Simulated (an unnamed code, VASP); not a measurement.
# Two plane-wave programs on Cu

```xyz
1
Lattice="-1.4379 1.4379 1.3600 1.4379 -1.4379 1.3600 1.4523 1.4523 -1.3600" Properties=species:S:1:pos:R:3 pbc="T T T"
Cu    0.0000    0.0000    0.0000
```

Change from the starting cell: strain +0.0100 x Voigt [0, 0, 0, 0, 0, 1], atoms carried along.

Alike in both runs: task single point; functional PBEsol; k mesh 30 × 30 × 30; occupations gaussian, width 0.15 eV; no spin polarisation.

|  | VASP | unnamed code |
| --- | --- | --- |
| version | VASP 6.6.1 | unnamed code |
| potentials or method | VASP PAW PBE potentials, release 64 (Cu) | scalar-relativistic, plane waves, PAW |
| plane-wave cutoff (eV) | 520 | 420 |
| valence electrons in the cell | 11 | 19 |

|  | VASP | unnamed code | unnamed code less VASP |
| --- | --- | --- | --- |
| gap on the k mesh at the Fermi level (eV) | none | none | - |
| pressure (GPa) | 0.9 | 0.0 | -0.90 |
| traceless stress, the component that is largest in VASP (GPa) | -1.20 | -1.22 | -0.013 |

VASP's potentials were made for PBE, not for PBEsol. A gap of «none» marks a metal or a gap that the smearing closes. VASP's potentials hold 11 valence electrons a cell and the unnamed code's 19, so a difference there can come from the potentials and not from the codes.

Cost of the runs:

|  | VASP | unnamed code |
| --- | --- | --- |
| wall time | not given | 37 s |
| run on | 1 core | 1 thread |
| processor | AMD EPYC 9R45 (Zen 5) | Arm Neoverse V1 |
| launch command | `mpirun -np 1 vasp_std > vasp.out` | `dft run input.yaml --threads 1 --pin off --max-ram 2560MiB --backend cpu --events-out ev --progress --plain --runs-dir out` |

Each run was timed once on a host shared with other jobs, which can slow it. A time includes anything else that the run computed. The unnamed code was a development build. These times show the scale of the cost.
